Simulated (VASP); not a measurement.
# Co in VASP: further runs, part 2 of 2

VASP 6.6.1.

## 4. Single point, PBE, collinear spin, antiferromagnetic start

This run uses another cell than the first one, of 10.34 Å³/atom.

Input file INCAR:

```
ALGO = Normal
EDIFF = 1E-6
ENCUT = 600
GGA = PE
GGA_COMPAT = F
ISIF = 2
ISMEAR = 0
ISPIN = 2
LASPH = T
LCHARG = F
LMAXMIX = 4
LORBIT = 11
LREAL = F
LWAVE = F
MAGMOM = 0.88 -0.88 -0.88 0.88
NBANDS = 30
NELM = 200
PREC = Accurate
SIGMA = 0.1
```

Input file KPOINTS:

```
k-points
0
Gamma
  8 6 6
```

Input file POSCAR:

```
Co
1.0
   -2.4545594425      0.0000000000      0.0000000000
    0.0000000000      0.0000000000     -3.9641354281
    0.0000000000     -4.2501674006      0.0000000000
Co
4
Direct
    0.0000000000     -0.2500000000     -0.3335634162
   -0.5000000000     -0.7500000000     -0.1664365838
    0.5000000000     -0.2500000000      0.1664365838
    0.0000000000     -0.7500000000      0.3335634162
```

Potentials or basis: VASP PAW PBE potentials, release 64 (Co).

Started as:

```
$ cat potpaw_PBE.64/Co/POTCAR > POTCAR
$ mpirun -np 1 vasp_std > vasp.out
```

OUTCAR:

```text
EDIFF = 1E-6
   ENCUT = 600
   GGA = PE
   ISIF = 2
   ISMEAR = 0
   ISPIN = 2
   LASPH = T
   LORBIT = 11
   LREAL = F
   NELM = 200
   PREC = Accurate

 ion  position               nearest neighbor table
   1  0.000  0.750  0.666-   4 2.44   4 2.44   2 2.44   2 2.44   2 2.44   2 2.44   3 2.45   3 2.45
                             3 2.45   3 2.45
   2  0.500  0.250  0.834-   3 2.44   3 2.44   1 2.44   1 2.44   1 2.44   1 2.44   4 2.45   4 2.45
                             4 2.45   4 2.45
   3  0.500  0.750  0.166-   2 2.44   2 2.44   4 2.44   4 2.44   4 2.44   4 2.44   1 2.45   1 2.45
                             1 2.45   1 2.45
   4  0.000  0.250  0.334-   1 2.44   1 2.44   3 2.44   3 2.44   3 2.44   3 2.44   2 2.45   2 2.45
                             2 2.45   2 2.45

  LATTYP: Found a simple orthorhombic cell.
 ALAT       =     2.4545594425
 B/A-ratio  =     1.6150089338
 C/A-ratio  =     1.7315398140

  Lattice vectors:

 A1 = (  -2.4545594425,   0.0000000000,   0.0000000000)
 A2 = (   0.0000000000,   0.0000000000,  -3.9641354281)
 A3 = (   0.0000000000,  -4.2501674006,   0.0000000000)

Analysis of symmetry for initial positions (statically):
=====================================================================
 Subroutine PRICEL returns following result:

  LATTYP: Found a base centered orthorhombic cell.
 ALAT       =     2.4545594425
 B/A-ratio  =     1.7315398140
 C/A-ratio  =     1.6150089338
[... 12 lines left out ...]
 Subroutine GETGRP returns: Found  8 space group operations
 (whereof  4 operations were pure point group operations)
 out of a pool of  8 trial point group operations.

The static configuration has the point symmetry C_2h.
 The point group associated with its full space group is D_2h.

Analysis of symmetry for dynamics (positions and initial velocities):
=====================================================================
 Subroutine PRICEL returns following result:

  LATTYP: Found a base centered orthorhombic cell.
[... 196 lines left out ...]
  energy without entropy =      -27.23119996  energy(sigma->0) =      -27.26164874

 E-fermi :  10.9023     XC(G=0): -13.7077

 val. band max:       10.9004660917   @ k =   0.1250   0.3333   0.0000
 cond. band min:      10.9036651804   @ k =   0.1250   0.3333   0.1667
 fundamental gap:      0.0031990886
 Fermi energy:        10.9022576011

 spin component 1

 k-point     1 :       0.0000    0.0000    0.0000
  band No.  band energies     occupation
      1       1.7523      1.00000
      2       6.0097      1.00000
      3       6.4271      1.00000
      4       6.4976      1.00000
      5       6.8137      1.00000
      6       8.6661      1.00000
[... 781 lines left out ...]
     29      23.1654      0.00000
     30      25.0572      0.00000

 [... further k-points ...]

 spin component 2

 k-point     1 :       0.0000    0.0000    0.0000
  band No.  band energies     occupation
      1       1.7523      1.00000
      2       6.0097      1.00000
      3       6.4271      1.00000
      4       6.4976      1.00000
      5       6.8137      1.00000
      6       8.6661      1.00000
[... 781 lines left out ...]
     29      23.1654      0.00000
     30      25.0572      0.00000

 [... further k-points ...]

------------------------ aborting loop because EDIFF is reached ----------------------------------------

  FORCE on cell =-STRESS in cart. coord.  units (eV):
  Direction    XX          YY          ZZ          XY          YZ          ZX
  --------------------------------------------------------------------------------------
  -------------------------------------------------------------------------------------
  Total       -0.2164743     -0.3317412     -0.2910005      0.0000000     -0.0000000      0.0000000
  in kB       -8.3866570    -12.8523304    -11.2739552      0.0000000     -0.0000000      0.0000000
  external PRESSURE =     -10.8376476 kB  Pullay stress =       0.0000000 kB

 VOLUME and BASIS-vectors are now :
 -----------------------------------------------------------------------------
  energy-cutoff  :      600.00
  volume of cell :       41.36
      direct lattice vectors                 reciprocal lattice vectors
    -2.454559442  0.000000000  0.000000000    -0.407405086  0.000000000  0.000000000
     0.000000000  0.000000000 -3.964135428     0.000000000  0.000000000 -0.252261816
     0.000000000 -4.250167401  0.000000000     0.000000000 -0.235284850  0.000000000

 POSITION                                       TOTAL-FORCE (eV/Angst)
 -----------------------------------------------------------------------------------
      0.00000     -2.83247     -2.97310        -0.000000     -0.014711     -0.000000
     -1.22728     -3.54278     -0.99103         0.000000      0.014711     -0.000000
     -1.22728     -0.70738     -2.97310        -0.000000     -0.014711      0.000000
      0.00000     -1.41770     -0.99103        -0.000000      0.014711      0.000000
 -----------------------------------------------------------------------------------
    total drift:                                0.000000     -0.000000     -0.000000

  FREE ENERGIE OF THE ION-ELECTRON SYSTEM (eV)
  ---------------------------------------------------
  free  energy   TOTEN  =       -27.2920975237 eV

  energy  without entropy=      -27.2311999575  energy(sigma->0) =      -27.26164874

 total charge

# of ion       s       p       d       tot
------------------------------------------
    1        0.503   0.558   7.309   8.369
    2        0.503   0.558   7.309   8.369
    3        0.503   0.558   7.309   8.369
    4        0.503   0.558   7.309   8.369
--------------------------------------------------
tot          2.010   2.230  29.236  33.477

 magnetization (x)

# of ion       s       p       d       tot
------------------------------------------
    1        0.000   0.000   0.003   0.003
    2       -0.000  -0.000  -0.003  -0.003
    3       -0.000  -0.000  -0.003  -0.003
    4        0.000   0.000   0.003   0.003
--------------------------------------------------
tot          0.000   0.000   0.000   0.000
```

stdout:

```text
POSCAR found type information on POSCAR Co
 POSCAR found :  1 types and       4 ions
 scaLAPACK will be used
 LDA part: xc-table for (Slater+PW92), standard interpolation
 POSCAR, INCAR and KPOINTS ok, starting setup
 FFT: planning ... GRIDC
 FFT: planning ... GRID_SOFT
 FFT: planning ... GRID
 WAVECAR not read
 entering main loop
```

Run time: 6.1 min. Hardware: 1 thread of Oxide Virtual Turin-like, shared host; peak memory 0.25 GiB.

What came out:

```yaml
Free_energy: -27.2921 eV
Pressure: -1.1 GPa
Largest_force: 0.015 eV/Å
Band_gap_on_the_k_mesh: zero (filled and empty bands overlap)
Net_moment: 0.00 μB per cell
Valence_electrons_inside_the_program's_atomic_spheres: Co 8.37
```

Forces in eV/Å, atoms in the order of the input:
```
Co   0.000 -0.015  0.000
Co   0.000  0.015  0.000
Co   0.000 -0.015  0.000
Co   0.000  0.015  0.000
```

Levels at points of the mesh, in eV from the Fermi level:
Spin up:
```tsv
k point	band 14	band 15	band 16	band 17	band 18	band 19	band 20	band 21	band 22	band 23
(0.00, 0.00, 0.00)	-1.49	-1.14	-1.14	-0.07	0.09	0.10	0.25	0.35	0.42	1.99
(0.50, 0.00, 0.00)	-1.48	-0.50	-0.50	0.18	0.18	0.26	0.26	1.84	1.84	8.14
(0.00, 0.50, 0.00)	-1.01	-0.35	-0.35	-0.25	-0.25	-0.25	-0.25	0.35	0.35	1.92
(0.50, 0.50, 0.00)	-1.19	-1.19	-1.19	0.29	0.29	0.29	0.29	3.07	3.07	3.07
(0.00, 0.00, 0.50)	-1.49	-0.90	-0.89	-0.89	-0.89	-0.65	-0.65	0.27	0.27	4.97
(0.50, 0.00, 0.50)	-1.49	0.25	0.25	0.36	0.36	0.41	0.42	1.97	1.97	4.01
(0.00, 0.50, 0.50)	-1.27	-1.27	-1.27	-0.24	-0.24	-0.24	-0.24	0.39	0.39	0.40
(0.50, 0.50, 0.50)	-0.36	-0.36	-0.36	0.35	0.35	0.35	0.35	1.93	1.93	1.93
```
Spin down:
```
           k point  band 14  band 15  band 16  band 17  band 18  band 19  band 20  band 21  band 22  band 23
(0.00, 0.00, 0.00)    -1.49    -1.14    -1.14    -0.07     0.09     0.10     0.25     0.35     0.42     1.99
(0.50, 0.00, 0.00)    -1.48    -0.50    -0.50     0.18     0.18     0.26     0.26     1.84     1.84     8.14
(0.00, 0.50, 0.00)    -1.01    -0.35    -0.35    -0.25    -0.25    -0.25    -0.25     0.35     0.35     1.92
(0.50, 0.50, 0.00)    -1.19    -1.19    -1.19     0.29     0.29     0.29     0.29     3.07     3.07     3.07
(0.00, 0.00, 0.50)    -1.49    -0.90    -0.89    -0.89    -0.89    -0.65    -0.65     0.27     0.27     4.97
(0.50, 0.00, 0.50)    -1.49     0.25     0.25     0.36     0.36     0.41     0.42     1.97     1.97     4.01
(0.00, 0.50, 0.50)    -1.27    -1.27    -1.27    -0.24    -0.24    -0.24    -0.24     0.39     0.39     0.40
(0.50, 0.50, 0.50)    -0.36    -0.36    -0.36     0.35     0.35     0.35     0.35     1.93     1.93     1.93
```

Caveat: the moments typed at the start vanished in this run.

## 5. Overview

```tsv
spin	cell	k mesh	gap on the mesh (eV)	pressure (GPa)	moment (μB)	largest force (eV/Å)
collinear, antiferromagnetic start	a = 2.507, b = 4.070, c = 4.343 Å, 4 atoms, atomic positions A	8 × 4 × 4	none	-12.0	0.00	0.15
off	a = 2.454, b = 3.959, c = 4.251 Å, 4 atoms, atomic positions A	16 × 10 × 10	none	-0.8	-	-
collinear, antiferromagnetic start	a = 2.455, b = 3.964, c = 4.250 Å, 4 atoms, atomic positions B	8 × 6 × 6	none	-1.1	0.00	0.01
```

Alike in all rows: task single point; level PBE; potentials or basis VASP PAW PBE potentials, release 64 (Co); cutoff (eV) 600; smearing gaussian 0.1 eV.

Caveats: some runs use coarse meshes; the antiferromagnetic order is the one typed at the start, and another may lie lower (at least some runs); the moments typed at the start vanished in this run (at least some runs).

Absolute energies hang on the potentials; compare differences alone.
